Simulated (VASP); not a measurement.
Write the native input for VASP 6.6.1 that does the following.

```yaml
Task: single point
Functional: PBE
Dispersion: D3(BJ)
Potentials_or_basis: VASP PAW PBE potentials, release 64 (Sn_d, O)
Cutoff: 520 eV
k_mesh: 9 × 9 × 1
Occupations: gaussian, width 0.05 eV
Spin: no spin polarisation
Dipole_correction: yes
Further_INCAR_settings: ALGO = Normal; EDIFF = 1e-06; NBANDS = 35; NELMDL = -8
```

The structure of SnO2 lies in POSCAR:

```
SnO2
1.0
    3.0899080358      0.0000000000      0.0000000000
   -1.5449540179      2.6759388543      0.0000000000
    0.0000000000      0.0000000000     22.4214626176
Sn O
2 4
Direct
    0.0000000000      0.0000000000      0.2555750154
    1.1666666667      1.6666666667      0.4768242441
    0.3333333333      0.6666666667      0.3104494755
    0.3333333333      0.6666666667      0.2007005554
    0.8333333333      1.0000000000      0.5316987041
    0.8333333333      1.0000000000      0.4219497840
```

This cell differs from its parent crystal: layers slid over each other.

One way to write it, as run:

INCAR

```
SYSTEM = SnO2
PREC = Accurate
ENCUT = 520
EDIFF = 1E-6
ISMEAR = 0
SIGMA = 0.05
LREAL = .FALSE.
LASPH = .TRUE.
NELM = 120
ALGO = Normal
ISIF = 2
LWAVE = .FALSE.
LCHARG = .FALSE.
LDIPOL = .TRUE.
IDIPOL = 3
DIPOL = 0.5 0.5 0.366
GGA = PE
IVDW = 12
NBANDS = 35
GGA_COMPAT = .FALSE.
NELMDL = -8
```

KPOINTS

```
Automatic mesh
0
G
  9 9 1
  0 0 0
```

Potentials or basis: VASP PAW PBE potentials, release 64 (Sn_d, O).

Command:

```bash
$ cat potpaw_PBE.64/Sn_d/POTCAR potpaw_PBE.64/O/POTCAR > POTCAR
$ mpirun -np 1 vasp_std > vasp.out
```

Results of the run:

- Largest force: 0.075 eV/Å
- Band gap on the k mesh: 0.31 eV (least direct gap 0.87 eV)
- Dispersion energy per atom: -0.154 eV

Caveat: the cell differs from its parent crystal (layers slid over each other); semilocal functionals underestimate gaps, and a narrow one can read as zero; spin-orbit coupling is left out, which moves the levels of the heavy elements.

Wall time 8.4 min on 1 thread of Oxide Virtual Turin-like Processor, with other jobs on the host, peak memory 0.38 GiB.
